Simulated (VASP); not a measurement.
# RbCl (Fm-3m) in VASP: notebook

RbCl is run at these levels: PBE; tasks: electric field gradients.

Program: VASP 6.6.1. These are calculated values, not measurements. Logs are shortened: lines on timing, memory, paths and dates and some standing lists are left out, and cuts for length are marked.

### Step 1. The cell of the first run

It takes space group Fm-3m (No. 225, cubic). The conventional cell has a = 6.460 Å, b = 6.460 Å, c = 6.460 Å, α = 90.00°, β = 90.00°, γ = 90.00°. Within 4.2 Å of Rb (site symmetry m-3m) lie 6 Cl at 3.23 Å. Within 4.2 Å of Cl (site symmetry m-3m) lie 6 Rb at 3.23 Å.

### Step 2. Electric field gradients, PBE (33.69 Å³/atom)

The input, INCAR:

```
ALGO = Normal
EDIFF = 1E-8
ENCUT = 400
GGA = PE
GGA_COMPAT = F
ISIF = 2
ISMEAR = -1
LASPH = T
LCHARG = F
LEFG = T
LREAL = F
LWAVE = F
NBANDS = 15
NELM = 120
PREC = Accurate
SIGMA = 0.03
```

The input, KPOINTS:

```
k-points
0
Gamma
  6 6 6
```

The input, POSCAR:

```
RbCl
1.0
    0.0000000000      3.2297513325      3.2297513325
    3.2297513325      0.0000000000      3.2297513325
    3.2297513325      3.2297513325      0.0000000000
Rb Cl
1 1
Direct
    0.0000000000      0.0000000000      0.0000000000
    0.5000000000      0.5000000000      0.5000000000
```

Potentials or basis: VASP PAW PBE potentials, release 64 (Rb_sv, Cl).

Command:

```sh
$ cat potpaw_PBE.64/Rb_sv/POTCAR potpaw_PBE.64/Cl/POTCAR > POTCAR
$ mpirun -np 1 vasp_std > vasp.out
```

OUTCAR:

```text
EDIFF = 1E-8
   ENCUT = 400
   GGA = PE
   ISIF = 2
   ISMEAR = -1
   LASPH = T
   LREAL = F
   NELM = 120
   PREC = Accurate

 ion  position               nearest neighbor table
   1  0.000  0.000  0.000-   2 3.23   2 3.23   2 3.23   2 3.23   2 3.23   2 3.23
   2  0.500  0.500  0.500-   1 3.23   1 3.23   1 3.23   1 3.23   1 3.23   1 3.23

  LATTYP: Found a face centered cubic cell.
 ALAT       =     6.4595026650

  Lattice vectors:

 A1 = (   0.0000000000,   3.2297513325,   3.2297513325)
 A2 = (   3.2297513325,   0.0000000000,   3.2297513325)
 A3 = (   3.2297513325,   3.2297513325,   0.0000000000)

Analysis of symmetry for initial positions (statically):
=====================================================================
 Subroutine PRICEL returns:
 Original cell was already a primitive cell.

 Routine SETGRP: Setting up the symmetry group for a
 face centered cubic supercell.

 Subroutine GETGRP returns: Found 48 space group operations
 (whereof 48 operations were pure point group operations)
 out of a pool of 48 trial point group operations.

The static configuration has the point symmetry O_h .

Analysis of symmetry for dynamics (positions and initial velocities):
=====================================================================
 Subroutine PRICEL returns:
 Original cell was already a primitive cell.

 Routine SETGRP: Setting up the symmetry group for a
 face centered cubic supercell.

 Subroutine GETGRP returns: Found 48 space group operations
 (whereof 48 operations were pure point group operations)
 out of a pool of 48 trial point group operations.

The dynamic configuration has the point symmetry O_h .

 Subroutine INISYM returns: Found 48 space group operations
 (whereof 48 operations are pure point group operations),
 and found     1 'primitive' translations

----------------------------------------------------------------------------------------

                                     Primitive cell

  volume of cell :      67.3810

  direct lattice vectors                    reciprocal lattice vectors
     0.000000000  3.229751332  3.229751332    -0.154810680  0.154810680  0.154810680
     3.229751332  0.000000000  3.229751332     0.154810680 -0.154810680  0.154810680
     3.229751332  3.229751332  0.000000000     0.154810680  0.154810680 -0.154810680

  length of vectors
     4.567558138  4.567558138  4.567558138     0.268139963  0.268139963  0.268139963

  position of ions in fractional coordinates (direct lattice)
     0.000000000  0.000000000  0.000000000
     0.500000000  0.500000000  0.500000000

  ion indices of the primitive-cell ions
   primitive index   ion index
                 1           1
                 2           2

----------------------------------------------------------------------------------------

 KPOINTS: k-points

Automatic generation of k-mesh.
 Grid dimensions read from file:
 generate k-points for:    6    6    6

 Generating k-lattice:

  Cartesian coordinates                     Fractional coordinates (reciprocal lattice)
    -0.025801780  0.025801780  0.025801780     0.166666667  0.000000000  0.000000000
     0.025801780 -0.025801780  0.025801780     0.000000000  0.166666667  0.000000000
     0.025801780  0.025801780 -0.025801780     0.000000000  0.000000000  0.166666667

  Length of vectors
     0.044689994  0.044689994  0.044689994

  Shift w.r.t. Gamma in fractional coordinates (k-lattice)
     0.000000000  0.000000000  0.000000000

 Subroutine IBZKPT returns following result:
 ===========================================

 Found     16 irreducible k-points:

 Following reciprocal coordinates:
            Coordinates               Weight
  0.000000  0.000000  0.000000      1.000000
  0.166667  0.000000  0.000000      8.000000
  0.333333  0.000000  0.000000      8.000000
  0.500000  0.000000  0.000000      4.000000
  0.166667  0.166667  0.000000      6.000000
  0.333333  0.166667  0.000000     24.000000
[... 8 lines left out ...]
 -0.333333  0.333333  0.166667     24.000000
 -0.333333  0.500000  0.166667     12.000000
   k-points           NKPTS =     16   k-points in BZ     NKDIM =     16   number of bands    NBANDS=     15
   number of dos      NEDOS =    301   number of ions     NIONS =      2
   total plane-waves  NPLWV =  27000
   dimension x,y,z NGX =    30 NGY =   30 NGZ =   30
   dimension x,y,z NGXF=    60 NGYF=   60 NGZF=   60
   ions per type =               1   1
   NGX,Y,Z   is equivalent  to a cutoff of  10.92, 10.92, 10.92 a.u.
   NGXF,Y,Z  is equivalent  to a cutoff of  21.84, 21.84, 21.84 a.u.
 SYSTEM =  unknown system
   PREC   = accura    normal or accurate (medium, high low for compatibility)
   ISTART =      0    job   : 0-new  1-cont  2-samecut
   ICHARG =      2    charge: 1-file 2-atom 10-const
   ISPIN  =      1    spin polarized calculation?
   LNONCOLLINEAR =      F non collinear calculations
   LSORBIT =      F    spin-orbit coupling
   LASPH  =      T    aspherical Exc in radial PAW
   ENCUT  =  400.0 eV  29.40 Ry    5.42 a.u.   7.45  7.45  7.45*2*pi/ulx,y,z
   NELM   =    120;   NELMIN=  2; NELMDL= -5     # of ELM steps
   EDIFF  = 0.1E-07   stopping-criterion for ELM
   LREAL  =      F    real-space projection
   EDIFFG = 0.1E-06   stopping-criterion for IOM
   NSW    =      0    number of steps for IOM
   IBRION =     -1    ionic relax: 0-MD 1-quasi-New 2-CG
   NFREE  =      0    steps in history (QN), initial steepest desc. (CG)
   ISIF   =      2    stress and relaxation
   ISYM   =      2    0-nonsym 1-usesym 2-fastsym
   POTIM  = 0.5000    time-step for ionic-motion
   TEBEG  =    0.0;   TEEND  =   0.0 temperature during run
   PSTRESS=    0.0 pullay stress
   NELECT =      16.0000    total number of electrons
   NUPDOWN=      -1.0000    fix difference up-down
   EMIN   =  10.00;   EMAX   =-10.00  energy-range for DOS
   EFERMI =   0.00;   METHOD = LEGACY
   ISMEAR =    -1;   SIGMA  =   0.03  broadening in eV -4-tet -1-fermi 0-gaus
   EFERMI_NEDOS =   21; number of points for ismear=-14 and -15
   IALGO  =     38    algorithm
   IMIX   =      4    mixing-type and parameters
     AMIX     =   0.40;   BMIX     =  1.00
     AMIX_MAG =   1.60;   BMIX_MAG =  1.00
  volume/ion in A,a.u.               =      33.69       227.35
  Fermi-wavevector in a.u.,A,eV,Ry     =   1.013761  1.915731 13.982872  1.027712
  Thomas-Fermi vector in A             =   2.146949
   LORBIT       =      0    0 simple, 1 ext, 2 COOP (PROOUT), +10 PAW based schemes
   GGA     = PE    functional components
   LHFCALC =     F    Hartree Fock is set to
   AEXX    =    0.0000 exact exchange contribution
   IVDW    =     0    specifies the selected vdW correction
   LEPSILON=     F    determine dielectric tensor
   LRPA    =     F    only Hartree local field effects (RPA)
 non-spin polarized calculation
  energy-cutoff  :      400.00
  volume of cell :       67.38
 maximum number of plane-waves:      1243
 NGX is ok and might be reduce to    30

 number of electron      15.9999997 magnetization

 Free energy of the ion-electron system (eV)
  ---------------------------------------------------
  ext. energy  EPLUGINS =         0.00000000
  ---------------------------------------------------
  free energy    TOTEN  =        -6.62969523 eV

  energy without entropy =       -6.62969523  energy(sigma->0) =       -6.62969523

 E-fermi :  -0.9388     XC(G=0):  -7.5807

 val. band max:       -1.6572415599   @ k =   0.0000   0.0000   0.0000
 cond. band min:       3.5245286046   @ k =   0.0000   0.0000   0.0000
 fundamental gap:      5.1817701645
 Fermi energy:        -0.9388054584

 k-point     1 :       0.0000    0.0000    0.0000
  band No.  band energies     occupation
      1     -25.4521      2.00000
      2     -13.7106      2.00000
      3      -9.5003      2.00000
      4      -9.5003      2.00000
      5      -9.5003      2.00000
      6      -1.6572      2.00000
      7      -1.6572      2.00000
      8      -1.6572      2.00000
      9       3.5245      0.00000
     10       6.3671      0.00000
     11       6.3671      0.00000
     12       6.3671      0.00000
     13       7.3875      0.00000
     14       7.3875      0.00000
[... 257 lines left out ...]
      2     -13.6893      2.00000
      3      -9.7700      2.00000
      4      -9.6733      2.00000
      5      -9.5172      2.00000
      6      -2.0563      2.00000
      7      -1.9364      2.00000
      8      -1.8323      2.00000
      9       5.2594      0.00000
     10       7.0653      0.00000
     11       7.4325      0.00000
     12       8.4503      0.00000
     13       9.4152      0.00000
     14      10.3661      0.00000
     15      10.9681      0.00000

------------------------ aborting loop because EDIFF is reached ----------------------------------------

  FORCE on cell =-STRESS in cart. coord.  units (eV):
  Direction    XX          YY          ZZ          XY          YZ          ZX
  --------------------------------------------------------------------------------------
  -------------------------------------------------------------------------------------
  Total        0.8607719      0.8607719      0.8607719      0.0000000      0.0000000     -0.0000000
  in kB       20.4673406     20.4673406     20.4673406      0.0000000      0.0000000     -0.0000000
  external PRESSURE =      20.4673406 kB  Pullay stress =       0.0000000 kB

 VOLUME and BASIS-vectors are now :
 -----------------------------------------------------------------------------
  energy-cutoff  :      400.00
  volume of cell :       67.38
      direct lattice vectors                 reciprocal lattice vectors
     0.000000000  3.229751332  3.229751332    -0.154810680  0.154810680  0.154810680
     3.229751332  0.000000000  3.229751332     0.154810680 -0.154810680  0.154810680
     3.229751332  3.229751332  0.000000000     0.154810680  0.154810680 -0.154810680

 POSITION                                       TOTAL-FORCE (eV/Angst)
 -----------------------------------------------------------------------------------
      0.00000      0.00000      0.00000         0.000000      0.000000     -0.000000
      3.22975      3.22975      3.22975        -0.000000     -0.000000      0.000000
 -----------------------------------------------------------------------------------
    total drift:                                0.000000      0.000000      0.000000

  FREE ENERGIE OF THE ION-ELECTRON SYSTEM (eV)
  ---------------------------------------------------
  free  energy   TOTEN  =        -6.6296952262 eV

  energy  without entropy=       -6.6296952262  energy(sigma->0) =       -6.62969523

 Electric field gradients (V/A^2)
---------------------------------------------------------------------
 ion       V_xx      V_yy      V_zz      V_xy      V_xz      V_yz
---------------------------------------------------------------------
   1       0.000     0.000     0.000    -0.000    -0.000    -0.000
   2       0.000    -0.000    -0.000    -0.001    -0.001    -0.001
---------------------------------------------------------------------

 Electric field gradients after diagonalization (V/A^2)
 (convention: |V_zz| > |V_xx| > |V_yy|)
----------------------------------------------------------------------
 ion       V_xx      V_yy      V_zz     asymmetry (V_yy - V_xx)/ V_zz
----------------------------------------------------------------------
   1       0.000     0.000    -0.000       0.000
   2       0.001     0.001    -0.002       0.000
----------------------------------------------------------------------

           NMR quadrupolar parameters

 Cq : quadrupolar parameter    Cq=e*Q*V_zz/h
 eta: asymmetry parameters     (V_yy - V_xx)/ V_zz
 Q  : nuclear electric quadrupole moment in mb (millibarn)
----------------------------------------------------------------------
 ion       Cq(MHz)       eta       Q (mb)
----------------------------------------------------------------------
   1      -0.000       0.000       1.000
   2      -0.000       0.000       1.000
----------------------------------------------------------------------
```

Run time: 28 s. Hardware: 1 thread of Intel Xeon 8259CL, shared host; peak memory 0.16 GiB.

Results:

```
Free energy                             : -6.6297 eV
Pressure                                : 2.0 GPa
Band gap on the k mesh                  : 5.18 eV
Largest electric field gradient by atom : under 0.05 V/Å² on every atom
```

### Step 3. Electric field gradients, PBE (34.39 Å³/atom)

This run uses another cell than the first one, of 34.39 Å³/atom.

The input, INCAR:

```
PREC = Accurate
ENCUT = 400
EDIFF = 1E-8
ISMEAR = -1
SIGMA = 0.03
LREAL = F
LASPH = T
NELM = 120
ALGO = Normal
ISIF = 2
LWAVE = F
LCHARG = F
GGA = PE
LEFG = T
NBANDS = 15
GGA_COMPAT = F
```

The input, KPOINTS:

```
Automatic mesh
0
Gamma
  6 6 6
```

The input, POSCAR:

```
RbCl
1.0
    0.0000000000      3.2520261836      3.2520261836
    3.2520261836      0.0000000000      3.2520261836
    3.2520261836      3.2520261836      0.0000000000
Rb Cl
1 1
Direct
    0.0000000000      0.0000000000      0.0000000000
    0.5000000000      0.5000000000      0.5000000000
```

Potentials or basis: VASP PAW PBE potentials, release 64 (Rb_sv, Cl).

Command:

```sh
$ cat potpaw_PBE.64/Rb_sv/POTCAR potpaw_PBE.64/Cl/POTCAR > POTCAR
$ mpirun -np 1 vasp_std > vasp.out
```

OUTCAR:

```text
PREC = Accurate
   ENCUT = 400
   EDIFF = 1E-8
   ISMEAR = -1
   LREAL = F
   LASPH = T
   NELM = 120
   ISIF = 2
   GGA = PE

 ion  position               nearest neighbor table
   1  0.000  0.000  0.000-   2 3.25   2 3.25   2 3.25   2 3.25   2 3.25   2 3.25
   2  0.500  0.500  0.500-   1 3.25   1 3.25   1 3.25   1 3.25   1 3.25   1 3.25

  LATTYP: Found a face centered cubic cell.
 ALAT       =     6.5040523672

  Lattice vectors:

 A1 = (   0.0000000000,   3.2520261836,   3.2520261836)
 A2 = (   3.2520261836,   0.0000000000,   3.2520261836)
 A3 = (   3.2520261836,   3.2520261836,   0.0000000000)

Analysis of symmetry for initial positions (statically):
=====================================================================
 Subroutine PRICEL returns:
 Original cell was already a primitive cell.

 Routine SETGRP: Setting up the symmetry group for a
 face centered cubic supercell.

 Subroutine GETGRP returns: Found 48 space group operations
[... 464 lines left out ...]
  volume of cell :       68.78
      direct lattice vectors                 reciprocal lattice vectors
     0.000000000  3.252026184  3.252026184    -0.153750300  0.153750300  0.153750300
     3.252026184  0.000000000  3.252026184     0.153750300 -0.153750300  0.153750300
     3.252026184  3.252026184  0.000000000     0.153750300  0.153750300 -0.153750300

 POSITION                                       TOTAL-FORCE (eV/Angst)
 -----------------------------------------------------------------------------------
      0.00000      0.00000      0.00000        -0.000000      0.000000      0.000000
      3.25203      3.25203      3.25203         0.000000     -0.000000     -0.000000
 -----------------------------------------------------------------------------------
    total drift:                                0.000000      0.000000      0.000000

  FREE ENERGIE OF THE ION-ELECTRON SYSTEM (eV)
  ---------------------------------------------------
  free  energy   TOTEN  =        -6.6458487312 eV

  energy  without entropy=       -6.6458487312  energy(sigma->0) =       -6.64584873

 Electric field gradients (V/A^2)
---------------------------------------------------------------------
 ion       V_xx      V_yy      V_zz      V_xy      V_xz      V_yz
---------------------------------------------------------------------
   1      -0.000     0.000     0.000    -0.000    -0.000    -0.000
   2      -0.000     0.000     0.000    -0.001    -0.001    -0.001
---------------------------------------------------------------------

 Electric field gradients after diagonalization (V/A^2)
 (convention: |V_zz| > |V_xx| > |V_yy|)
----------------------------------------------------------------------
 ion       V_xx      V_yy      V_zz     asymmetry (V_yy - V_xx)/ V_zz
----------------------------------------------------------------------
   1       0.000     0.000    -0.000       0.000
   2       0.001     0.001    -0.001       0.000
----------------------------------------------------------------------

           NMR quadrupolar parameters

 Cq : quadrupolar parameter    Cq=e*Q*V_zz/h
 eta: asymmetry parameters     (V_yy - V_xx)/ V_zz
 Q  : nuclear electric quadrupole moment in mb (millibarn)
----------------------------------------------------------------------
 ion       Cq(MHz)       eta       Q (mb)
----------------------------------------------------------------------
   1      -0.000       0.000       1.000
   2      -0.000       0.000       1.000
----------------------------------------------------------------------
```

OSZICAR:

```text
N       E                     dE             d eps       ncg     rms          rms(c)
DAV:   1     0.730299542847E+02    0.73030E+02   -0.59333E+03   480   0.755E+02
DAV:   2    -0.213011110008E+01   -0.75160E+02   -0.70679E+02   673   0.159E+02
DAV:   3    -0.689216888299E+01   -0.47621E+01   -0.47514E+01   621   0.405E+01
DAV:   4    -0.699682901541E+01   -0.10466E+00   -0.10464E+00   718   0.651E+00
DAV:   5    -0.699773951950E+01   -0.91050E-03   -0.91050E-03   650   0.538E-01    0.329E+00
DAV:   6    -0.665083200200E+01    0.34691E+00   -0.48134E-01   585   0.347E+00    0.252E+00
DAV:   7    -0.663046990943E+01    0.20362E-01   -0.12212E-01   648   0.186E+00    0.148E+00
DAV:   8    -0.664423149385E+01   -0.13762E-01   -0.15921E-02   572   0.774E-01    0.160E-01
DAV:   9    -0.664524734802E+01   -0.10159E-02   -0.13076E-03   606   0.194E-01    0.101E-01
DAV:  10    -0.664582684680E+01   -0.57950E-03   -0.51953E-04   508   0.138E-01    0.153E-02
DAV:  11    -0.664584181332E+01   -0.14967E-04   -0.21807E-05   628   0.292E-02    0.826E-03
DAV:  12    -0.664584865592E+01   -0.68426E-05   -0.11270E-05   515   0.206E-02    0.226E-03
DAV:  13    -0.664584873359E+01   -0.77664E-07   -0.18757E-07   702   0.278E-03    0.167E-03
DAV:  14    -0.664584874817E+01   -0.14580E-07   -0.19645E-07   522   0.280E-03    0.303E-04
DAV:  15    -0.664584873692E+01    0.11250E-07   -0.99377E-09   485   0.707E-04    0.128E-04
DAV:  16    -0.664584873120E+01    0.57157E-08   -0.11723E-09   359   0.247E-04
   1 F= -.66458487E+01 E0= -.66458487E+01  d E =-.259598E-10
```

stdout:

```text
POSCAR found type information on POSCAR RbCl
 POSCAR found :  2 types and       2 ions
 scaLAPACK will be used
 LDA part: xc-table for (Slater+PW92), standard interpolation
 POSCAR, INCAR and KPOINTS ok, starting setup
 FFT: planning ... GRIDC
 FFT: planning ... GRID_SOFT
 FFT: planning ... GRID
 WAVECAR not read
 entering main loop
ion   1

ion   2
```

Wall time 28 s (1 thread of Intel Xeon 8259CL, shared host); peak memory 0.16 GiB.

What came out:

```
Free energy                             : -6.6458 eV
Pressure                                : 1.6 GPa
Band gap on the k mesh                  : 5.11 eV
Largest electric field gradient by atom : under 0.05 V/Å² on every atom
```

(Continued in part 2 of 2.)
